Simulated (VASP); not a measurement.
Here is a VASP 6.6.1 calculation.

POSCAR

```
ZnS
1.0
   -3.8109987816      0.0000000000      0.0000000000
   -1.9054993908     -3.3004217586      0.0000000000
    0.0000000000      0.0000000000     12.7180000000
Zn S
4 4
Direct
    0.3333333333      0.3333333333      0.8859848247
    0.3333333333      0.3333333333      0.3958134141
    0.6666666667      0.6666666667      0.1507277088
    0.6666666667      0.6666666667      0.6408991194
    0.3333333333      0.3333333333      0.0943579965
    0.3333333333      0.3333333333      0.5845294071
    0.6666666667      0.6666666667      0.3394437018
    0.6666666667      0.6666666667      0.8296151124
```

The input INCAR.step1:

```
PREC = Accurate
ENCUT = 520
ISMEAR = 0
SIGMA = 0.05
LREAL = False
LASPH = True
NELM = 60
NBANDS = 46
GGA = PE
ALGO = Normal
EDIFF = 1E-4
LWAVE = True
LCHARG = False
```

File INCAR.step2:

```
PREC = Accurate
ENCUT = 520
EDIFF = 1E-6
ISMEAR = 0
SIGMA = 0.05
LREAL = False
LASPH = True
NELM = 60
ALGO = Normal
ISIF = 2
LWAVE = False
LCHARG = False
METAGGA = R2SCAN
LMIXTAU = True
NBANDS = 46
ISTART = 1
```

KPOINTS

```
Automatic mesh
0
Gamma
  7 7 2
```

Potentials or basis: VASP PAW PBE potentials, release 64 (Zn, S).

Launch:

```console
$ cat potpaw_PBE.64/Zn/POTCAR potpaw_PBE.64/S/POTCAR > POTCAR
$ cp INCAR.step1 INCAR
$ mpirun -np 1 vasp_std > vasp.out
$ cp INCAR.step2 INCAR
$ mpirun -np 1 vasp_std > vasp.out
```

(1) Predict the largest force.

(2) What does it give for the pressure?

(3) Predict the band gap on the k mesh.

Results:

(1) 0.987 eV/Å.

(2) -0.8 GPa.

(3) 2.56 eV.

Caveat: the cell differs from its parent crystal (the distance across one plane changed); the PAW data sets were made with another functional, which shifts forces and pressure a little.

Cost: the r2SCAN single point behind this (8 atoms in its input) needed 3 min of wall time on one MPI rank of Intel Xeon 6975P-C (Granite Rapids). The host was shared, so the time is rough.
